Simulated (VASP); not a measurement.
# AlN (Pmn2_1) in VASP: further runs

AlN is run at these levels: PBE; tasks: single point.

All numbers are computed with VASP 6.6.1; they aren't measurements. Logs are shortened: lines on timing, memory, paths and dates and some standing lists are left out, and cuts for length are marked.

**1. The cell of the first run**

It takes space group Pmn2_1 (No. 31, orthorhombic). The conventional cell has a = 3.114 Å, b = 9.041 Å, c = 4.403 Å, α = 90.00°, β = 90.00°, γ = 90.00°. Within 2.5 Å of Al (site symmetry m) lie 4 N at 1.91 Å. Within 2.5 Å of Al (site symmetry m) lie 4 N at 1.91 Å. Al (site symmetry m) has 4 N at 1.67 to 1.91 Å within 2.2 Å. N (site symmetry m) has 4 Al at 1.91 Å within 2.5 Å. Within 2.5 Å of N (site symmetry m) lie 4 Al at 1.91 Å. Within 2.2 Å of N (site symmetry m) lie 4 Al at 1.67 to 1.91 Å.

**2. Single point, PBE (the distance across one plane changed)**

INCAR reads:

```
SYSTEM = AlN
PREC = Accurate ; ENCUT = 520
EDIFF = 1E-7 ; ISMEAR = 0
SIGMA = 0.05 ; LREAL = .FALSE.
LASPH = .TRUE. ; NELM = 80
ALGO = Normal ; ISIF = 2
LWAVE = .FALSE. ; LCHARG = .FALSE.
GGA = PE ; NBANDS = 36
```

KPOINTS reads:

```
Automatic mesh
0
G
  5 7 3
  0 0 0
```

POSCAR reads:

```
AlN
1.0
    4.4031742006      0.0000000000      0.0000000000
    0.0000000000      2.2015871003     -2.2015871003
    0.0000000000      6.3926292665      6.3926292665
Al N
6 6
Direct
    0.0000000000      0.0000000000      0.2582787421
    0.5000000000      0.5000000000      0.4304760500
    0.0000000000      0.0000000000      0.6026733579
    0.5000000000      0.5000000000      0.7748706659
    0.0000000000      0.0000000000      0.9470679738
    0.5000000000      0.5000000000      0.0860814342
    0.7500000000      0.0000000000      0.4304760500
    0.2500000000      0.5000000000      0.6026733579
    0.7500000000      0.0000000000      0.7748706659
    0.2500000000      0.5000000000      0.9470679738
    0.7500000000      0.0000000000      0.0860814342
    0.2500000000      0.5000000000      0.2582787421
```

Potentials or basis: VASP PAW PBE potentials, release 64 (Al, N).

On the command line:

```bash
$ cat potpaw_PBE.64/Al/POTCAR potpaw_PBE.64/N/POTCAR > POTCAR
$ mpirun -np 1 vasp_std > vasp.out
```

OUTCAR:

```text
SYSTEM = AlN
   PREC = Accurate
   ENCUT = 520
   EDIFF = 1E-7
   ISMEAR = 0
   LREAL = .FALSE.
   LASPH = .TRUE.
   NELM = 80
   ISIF = 2
   GGA = PE

 ion  position               nearest neighbor table
   1  0.000  0.000  0.258-   7 1.91  11 1.91  12 1.91  12 1.91   5 2.81   3 3.11   2 3.11   2 3.11
                             2 3.11   2 3.11   6 3.11   6 3.11   6 3.11   6 3.11
   2  0.500  0.500  0.430-   8 1.91  12 1.91   7 1.91   7 1.91   6 3.11   3 3.11   1 3.11   3 3.11
                             1 3.11   1 3.11   3 3.11   1 3.11   3 3.11   4 3.11
   3  0.000  0.000  0.603-   7 1.91   8 1.91   8 1.91   9 1.91   1 3.11   2 3.11   2 3.11   2 3.11
                             2 3.11   4 3.11   4 3.11   4 3.11   4 3.11   5 3.11
   4  0.500  0.500  0.775-  10 1.91   9 1.91   9 1.91   8 1.91   6 2.81   5 3.11   5 3.11   5 3.11
                             5 3.11   3 3.11   3 3.11   3 3.11   3 3.11   2 3.11
   5  0.000  0.000  0.947-  11 1.67   9 1.91  10 1.91  10 1.91   1 2.81   6 2.97   6 2.97   6 2.97
                             6 2.97   4 3.11   4 3.11   4 3.11   4 3.11   3 3.11
   6  0.500  0.500  0.086-  10 1.67  12 1.91  11 1.91  11 1.91   4 2.81   5 2.97   5 2.97   5 2.97
                             5 2.97   2 3.11   1 3.11   1 3.11   1 3.11   1 3.11
   7  0.750  0.000  0.430-   1 1.91   3 1.91   2 1.91   2 1.91
   8  0.250  0.500  0.603-   2 1.91   3 1.91   3 1.91   4 1.91
   9  0.750  0.000  0.775-   5 1.91   4 1.91   4 1.91   3 1.91
  10  0.250  0.500  0.947-   6 1.67   4 1.91   5 1.91   5 1.91
  11  0.750  0.000  0.086-   5 1.67   1 1.91   6 1.91   6 1.91
  12  0.250  0.500  0.258-   2 1.91   6 1.91   1 1.91   1 1.91

  LATTYP: Found a simple orthorhombic cell.
 ALAT       =     3.1135143360
 B/A-ratio  =     1.4142135624
 C/A-ratio  =     2.9036458588

  Lattice vectors:

 A1 = (   0.0000000000,  -2.2015871003,   2.2015871003)
 A2 = (   4.4031742006,   0.0000000000,   0.0000000000)
 A3 = (   0.0000000000,   6.3926292665,   6.3926292665)

Analysis of symmetry for initial positions (statically):
=====================================================================
 Subroutine PRICEL returns:
 Original cell was already a primitive cell.

 Routine SETGRP: Setting up the symmetry group for a
 simple orthorhombic supercell.

 Subroutine GETGRP returns: Found  4 space group operations
 (whereof  2 operations were pure point group operations)
 out of a pool of  8 trial point group operations.

The static configuration has the point symmetry C_1h.
 The point group associated with its full space group is C_2v.

Analysis of symmetry for dynamics (positions and initial velocities):
=====================================================================
 Subroutine PRICEL returns:
 Original cell was already a primitive cell.

 Routine SETGRP: Setting up the symmetry group for a
 simple orthorhombic supercell.

 Subroutine GETGRP returns: Found  4 space group operations
 (whereof  2 operations were pure point group operations)
 out of a pool of  8 trial point group operations.

The dynamic configuration has the point symmetry C_1h.
 The point group associated with its full space group is C_2v.

 Subroutine INISYM returns: Found  4 space group operations
 (whereof  2 operations are pure point group operations),
 and found     1 'primitive' translations

----------------------------------------------------------------------------------------

                                     Primitive cell

  volume of cell :     123.9399

  direct lattice vectors                    reciprocal lattice vectors
     4.403174201  0.000000000  0.000000000     0.227108889  0.000000000  0.000000000
     0.000000000  2.201587100 -2.201587100     0.000000000  0.227108889 -0.227108889
     0.000000000  6.392629267  6.392629267     0.000000000  0.078215079  0.078215079

  length of vectors
     4.403174201  3.113514336  9.040543008     0.227108889  0.321180471  0.110612825

  position of ions in fractional coordinates (direct lattice)
     0.000000000  0.000000000  0.258278742
     0.500000000  0.500000000  0.430476050
     0.000000000  0.000000000  0.602673358
     0.500000000  0.500000000  0.774870666
     0.000000000  0.000000000  0.947067974
[... 28 lines left out ...]
 Grid dimensions read from file:
 generate k-points for:    5    7    3

 Generating k-lattice:

  Cartesian coordinates                     Fractional coordinates (reciprocal lattice)
     0.045421778  0.000000000  0.000000000     0.200000000  0.000000000  0.000000000
     0.000000000  0.032444127 -0.032444127     0.000000000  0.142857143  0.000000000
     0.000000000  0.026071693  0.026071693     0.000000000  0.000000000  0.333333333

  Length of vectors
     0.045421778  0.045882924  0.036870942

  Shift w.r.t. Gamma in fractional coordinates (k-lattice)
     0.000000000  0.000000000  0.000000000

 Subroutine IBZKPT returns following result:
 ===========================================

 Found     24 irreducible k-points:

 Following reciprocal coordinates:
            Coordinates               Weight
  0.000000  0.000000  0.000000      1.000000
  0.200000  0.000000  0.000000      2.000000
  0.400000  0.000000  0.000000      2.000000
  0.000000  0.142857  0.000000      2.000000
  0.200000  0.142857  0.000000      4.000000
  0.400000  0.142857  0.000000      4.000000
[... 16 lines left out ...]
  0.200000  0.428571  0.333333      8.000000
  0.400000  0.428571  0.333333      8.000000
   k-points           NKPTS =     24   k-points in BZ     NKDIM =     24   number of bands    NBANDS=     36
   number of dos      NEDOS =    301   number of ions     NIONS =     12
   total plane-waves  NPLWV =  60480
   dimension x,y,z NGX =    36 NGY =   24 NGZ =   70
   dimension x,y,z NGXF=    72 NGYF=   48 NGZF=  140
   ions per type =               6   6
   NGX,Y,Z   is equivalent  to a cutoff of  13.59, 12.81, 12.87 a.u.
   NGXF,Y,Z  is equivalent  to a cutoff of  27.18, 25.63, 25.74 a.u.
 SYSTEM =  AlN
   PREC   = accura    normal or accurate (medium, high low for compatibility)
   ISTART =      0    job   : 0-new  1-cont  2-samecut
   ICHARG =      2    charge: 1-file 2-atom 10-const
   ISPIN  =      1    spin polarized calculation?
   LNONCOLLINEAR =      F non collinear calculations
   LSORBIT =      F    spin-orbit coupling
   LASPH  =      T    aspherical Exc in radial PAW
   ENCUT  =  520.0 eV  38.22 Ry    6.18 a.u.   8.19  5.79 16.81*2*pi/ulx,y,z
   NELM   =     80;   NELMIN=  2; NELMDL= -5     # of ELM steps
   EDIFF  = 0.1E-06   stopping-criterion for ELM
   LREAL  =      F    real-space projection
   EDIFFG = 0.1E-05   stopping-criterion for IOM
   NSW    =      0    number of steps for IOM
   IBRION =     -1    ionic relax: 0-MD 1-quasi-New 2-CG
   NFREE  =      0    steps in history (QN), initial steepest desc. (CG)
   ISIF   =      2    stress and relaxation
   ISYM   =      2    0-nonsym 1-usesym 2-fastsym
   POTIM  = 0.5000    time-step for ionic-motion
   TEBEG  =    0.0;   TEEND  =   0.0 temperature during run
   PSTRESS=    0.0 pullay stress
   NELECT =      48.0000    total number of electrons
   NUPDOWN=      -1.0000    fix difference up-down
   EMIN   =  10.00;   EMAX   =-10.00  energy-range for DOS
   EFERMI =   0.00;   METHOD = LEGACY
   ISMEAR =     0;   SIGMA  =   0.05  broadening in eV -4-tet -1-fermi 0-gaus
   EFERMI_NEDOS =   21; number of points for ismear=-14 and -15
   IALGO  =     38    algorithm
   IMIX   =      4    mixing-type and parameters
     AMIX     =   0.40;   BMIX     =  1.00
     AMIX_MAG =   1.60;   BMIX_MAG =  1.00
  volume/ion in A,a.u.               =      10.33        69.70
  Fermi-wavevector in a.u.,A,eV,Ry     =   1.193305  2.255020 19.374384  1.423977
  Thomas-Fermi vector in A             =   2.329323
   LORBIT       =      0    0 simple, 1 ext, 2 COOP (PROOUT), +10 PAW based schemes
   GGA     = PE    functional components
   LHFCALC =     F    Hartree Fock is set to
   AEXX    =    0.0000 exact exchange contribution
   IVDW    =     0    specifies the selected vdW correction
   LEPSILON=     F    determine dielectric tensor
   LRPA    =     F    only Hartree local field effects (RPA)
 non-spin polarized calculation
 Gauss-broadening in eV      SIGMA  =   0.05
  energy-cutoff  :      520.00
  volume of cell :      123.94
 maximum number of plane-waves:      3354
 NGX is ok and might be reduce to    36

 number of electron      47.9999993 magnetization

 Free energy of the ion-electron system (eV)
  ---------------------------------------------------
  ext. energy  EPLUGINS =         0.00000000
  ---------------------------------------------------
  free energy    TOTEN  =       -87.90106746 eV

  energy without entropy =      -87.90106746  energy(sigma->0) =      -87.90106746

 E-fermi :   6.4810     XC(G=0): -10.9654

 val. band max:        6.2213813509   @ k =   0.0000   0.0000   0.0000
 cond. band min:       9.3785999614   @ k =   0.0000   0.0000   0.0000
 fundamental gap:      3.1572186105
 Fermi energy:         6.4810251917

 k-point     1 :       0.0000    0.0000    0.0000
  band No.  band energies     occupation
      1      -9.1551      2.00000
      2      -8.0136      2.00000
      3      -7.7357      2.00000
      4      -6.6505      2.00000
      5      -6.2639      2.00000
      6      -6.1628      2.00000
[... 925 lines left out ...]
     35      16.5586      0.00000
     36      16.8451      0.00000

------------------------ aborting loop because EDIFF is reached ----------------------------------------

  FORCE on cell =-STRESS in cart. coord.  units (eV):
  Direction    XX          YY          ZZ          XY          YZ          ZX
  --------------------------------------------------------------------------------------
  -------------------------------------------------------------------------------------
  Total        7.0319949      7.4084283      7.4084283      0.0000000      7.8722677      0.0000000
  in kB       90.9029288     95.7691016     95.7691016      0.0000000    101.7651752      0.0000000
  external PRESSURE =      94.1470440 kB  Pullay stress =       0.0000000 kB

 VOLUME and BASIS-vectors are now :
 -----------------------------------------------------------------------------
  energy-cutoff  :      520.00
  volume of cell :      123.94
      direct lattice vectors                 reciprocal lattice vectors
     4.403174201  0.000000000  0.000000000     0.227108889  0.000000000  0.000000000
     0.000000000  2.201587100 -2.201587100     0.000000000  0.227108889 -0.227108889
     0.000000000  6.392629267  6.392629267     0.000000000  0.078215079  0.078215079

 POSITION                                       TOTAL-FORCE (eV/Angst)
 -----------------------------------------------------------------------------------
      0.00000      1.65108      1.65108         0.066568      0.491964      0.491964
      2.20159      3.85267      1.65108        -0.053245      0.021149      0.021149
      0.00000      3.85267      3.85267        -0.053245     -0.021149     -0.021149
      2.20159      6.05425      3.85267         0.066568     -0.491964     -0.491964
      0.00000      6.05425      6.05425         2.422615     -2.945002     -2.945002
      2.20159      1.65108     -0.55051         2.422615      2.945002      2.945002
      3.30238      2.75187      2.75187         0.007498     -0.048359     -0.048359
      1.10079      4.95346      2.75187         0.007498      0.048359      0.048359
      3.30238      4.95346      4.95346         0.041465     -0.290272     -0.290272
      1.10079      7.15505      4.95346        -2.484901     -2.898322     -2.898322
      3.30238      0.55029      0.55029        -2.484901      2.898322      2.898322
      1.10079      2.75187      0.55029         0.041465      0.290272      0.290272
 -----------------------------------------------------------------------------------
    total drift:                                0.001447      0.000028      0.000028

  FREE ENERGIE OF THE ION-ELECTRON SYSTEM (eV)
  ---------------------------------------------------
  free  energy   TOTEN  =       -87.9010674573 eV

  energy  without entropy=      -87.9010674573  energy(sigma->0) =      -87.90106746
```

It took 83 s on 1 thread of Intel Xeon Platinum 8259CL at 2.50GHz (Skylake/Cascade Lake), shared host; peak memory 0.26 GiB.

What came out:

```yaml
Free_energy: -87.9011 eV
Pressure: 9.4 GPa
Largest_force: 4.818 eV/Å
Band_gap_on_the_k_mesh: 3.16 eV
```

Forces on the atoms (eV/Å):
```
Al   0.067  0.492  0.492
Al  -0.053  0.021  0.021
Al  -0.053 -0.021 -0.021
Al   0.067 -0.492 -0.492
Al   2.423 -2.945 -2.945
Al   2.423  2.945  2.945
N    0.007 -0.048 -0.048
N    0.007  0.048  0.048
N    0.041 -0.290 -0.290
N   -2.485 -2.898 -2.898
N   -2.485  2.898  2.898
N    0.041  0.290  0.290
```

Caveat: the cell differs from its parent crystal (the distance across one plane changed); the cell stands under pressure; forces of over 1 eV/Å act on the atoms, so gaps and moduli don't describe the material at rest.

**3. Single point, PBE (the distance across one plane changed)**

INCAR reads:

```
ALGO = Normal
EDIFF = 1E-6
ENCUT = 520
GGA = PE
ISIF = 2
ISMEAR = 0
LASPH = T
LCHARG = F
LREAL = F
LWAVE = F
NBANDS = 36
NELM = 80
PREC = Accurate
SIGMA = 0.05
```

KPOINTS reads:

```
k-points
0
Gamma
  5 7 3
```

POSCAR reads:

```
AlN
1.0
    4.4031742006      0.0000000000      0.0000000000
    0.0000000000      2.2015871003     -2.2015871003
    0.0000000000      6.9583146915      6.9583146915
Al N
6 6
Direct
    0.0000000000      0.0000000000      0.2372816291
    0.5000000000      0.5000000000      0.3954799284
    0.0000000000      0.0000000000      0.5536782277
    0.5000000000      0.5000000000      0.7118765270
    0.0000000000      0.0000000000      0.8700748263
    0.5000000000      0.5000000000      0.0790833298
    0.7500000000      0.0000000000      0.3954799284
    0.2500000000      0.5000000000      0.5536782277
    0.7500000000      0.0000000000      0.7118765270
    0.2500000000      0.5000000000      0.8700748263
    0.7500000000      0.0000000000      0.0790833298
    0.2500000000      0.5000000000      0.2372816291
```

Potentials or basis: VASP PAW PBE potentials, release 64 (Al, N).

On the command line:

```bash
$ cat potpaw_PBE.64/Al/POTCAR potpaw_PBE.64/N/POTCAR > POTCAR
$ mpirun -np 1 vasp_std > vasp.out
```

OUTCAR:

```text
EDIFF = 1E-6
   ENCUT = 520
   GGA = PE
   ISIF = 2
   ISMEAR = 0
   LASPH = T
   LREAL = F
   NELM = 80
   PREC = Accurate

 ion  position               nearest neighbor table
   1  0.000  0.000  0.237-  12 1.91  12 1.91   7 1.91  11 1.91   2 3.11   2 3.11   2 3.11   2 3.11
                             6 3.11   6 3.11   6 3.11   6 3.11   3 3.11
   2  0.500  0.500  0.395-   7 1.91   7 1.91  12 1.91   8 1.91   1 3.11   1 3.11   3 3.11   3 3.11
                             1 3.11   3 3.11   1 3.11   3 3.11   4 3.11   6 3.11
   3  0.000  0.000  0.554-   8 1.91   8 1.91   7 1.91   9 1.91   2 3.11   2 3.11   2 3.11   2 3.11
                             4 3.11   4 3.11   4 3.11   4 3.11   1 3.11   5 3.11
   4  0.500  0.500  0.712-   9 1.91   9 1.91  10 1.91   8 1.91   5 3.11   5 3.11   5 3.11   5 3.11
                             3 3.11   3 3.11   3 3.11   3 3.11   2 3.11
   5  0.000  0.000  0.870-  10 1.91  10 1.91   9 1.91  11 2.33   4 3.11   4 3.11   4 3.11   4 3.11
                             3 3.11
   6  0.500  0.500  0.079-  11 1.91  11 1.91  12 1.91  10 2.33   1 3.11   1 3.11   1 3.11   1 3.11
                             2 3.11
[... 1156 lines left out ...]

------------------------ aborting loop because EDIFF is reached ----------------------------------------

  FORCE on cell =-STRESS in cart. coord.  units (eV):
  Direction    XX          YY          ZZ          XY          YZ          ZX
  --------------------------------------------------------------------------------------
  -------------------------------------------------------------------------------------
  Total       -3.1443830     -5.3226526     -5.3226526      0.0000000     -4.6140028      0.0000000
  in kB      -37.3430873    -63.2124903    -63.2124903      0.0000000    -54.7964768      0.0000000
  external PRESSURE =     -54.5893560 kB  Pullay stress =       0.0000000 kB

 VOLUME and BASIS-vectors are now :
 -----------------------------------------------------------------------------
  energy-cutoff  :      520.00
  volume of cell :      134.91
      direct lattice vectors                 reciprocal lattice vectors
     4.403174201  0.000000000  0.000000000     0.227108889  0.000000000  0.000000000
     0.000000000  2.201587100 -2.201587100     0.000000000  0.227108889 -0.227108889
     0.000000000  6.958314692  6.958314692     0.000000000  0.071856480  0.071856480

 POSITION                                       TOTAL-FORCE (eV/Angst)
 -----------------------------------------------------------------------------------
      0.00000      1.65108      1.65108        -0.118165     -0.352100     -0.352100
      2.20159      3.85267      1.65108         0.074287     -0.015725     -0.015725
      0.00000      3.85267      3.85267         0.074287      0.015725      0.015725
      2.20159      6.05425      3.85267        -0.118165      0.352100      0.352100
      0.00000      6.05425      6.05425         0.359203      0.896032      0.896032
      2.20159      1.65108     -0.55051         0.359203     -0.896032     -0.896032
      3.30238      2.75187      2.75187        -0.010888      0.065382      0.065382
      1.10079      4.95346      2.75187        -0.010888     -0.065382     -0.065382
      3.30238      4.95346      4.95346        -0.112801      0.203251      0.203251
      1.10079      7.15505      4.95346        -0.191637      1.028658      1.028658
      3.30238      0.55029      0.55029        -0.191637     -1.028658     -1.028658
      1.10079      2.75187      0.55029        -0.112801     -0.203251     -0.203251
 -----------------------------------------------------------------------------------
    total drift:                                0.000051      0.000001      0.000001

  FREE ENERGIE OF THE ION-ELECTRON SYSTEM (eV)
  ---------------------------------------------------
  free  energy   TOTEN  =       -87.8397071687 eV

  energy  without entropy=      -87.8397071687  energy(sigma->0) =      -87.83970717
```

stdout:

```text
POSCAR found type information on POSCAR AlN
 POSCAR found :  2 types and      12 ions
 scaLAPACK will be used
 LDA part: xc-table for (Slater+PW92), standard interpolation
 POSCAR, INCAR and KPOINTS ok, starting setup
 FFT: planning ... GRIDC
 FFT: planning ... GRID_SOFT
 FFT: planning ... GRID
 WAVECAR not read
 entering main loop
```

It took 88 s on 1 thread of Intel Xeon Platinum 8259CL at 2.50GHz (Skylake/Cascade Lake), shared host; peak memory 0.28 GiB.

Results:

- Free energy: -87.8397 eV
- Pressure: -5.5 GPa
- Largest force: 1.467 eV/Å
- Band gap on the k mesh: 2.99 eV (least direct gap 3.00 eV)

Forces in eV/Å, atoms in the order of the input:
```
Al  -0.118 -0.352 -0.352
Al   0.074 -0.016 -0.016
Al   0.074  0.016  0.016
Al  -0.118  0.352  0.352
Al   0.359  0.896  0.896
Al   0.359 -0.896 -0.896
N   -0.011  0.065  0.065
N   -0.011 -0.065 -0.065
N   -0.113  0.203  0.203
N   -0.192  1.029  1.029
N   -0.192 -1.029 -1.029
N   -0.113 -0.203 -0.203
```

Caveat: the cell differs from its parent crystal (the distance across one plane changed); the cell stands under tension; forces of over 1 eV/Å act on the atoms, so gaps and moduli don't describe the material at rest. A k mesh can miss the band edges.
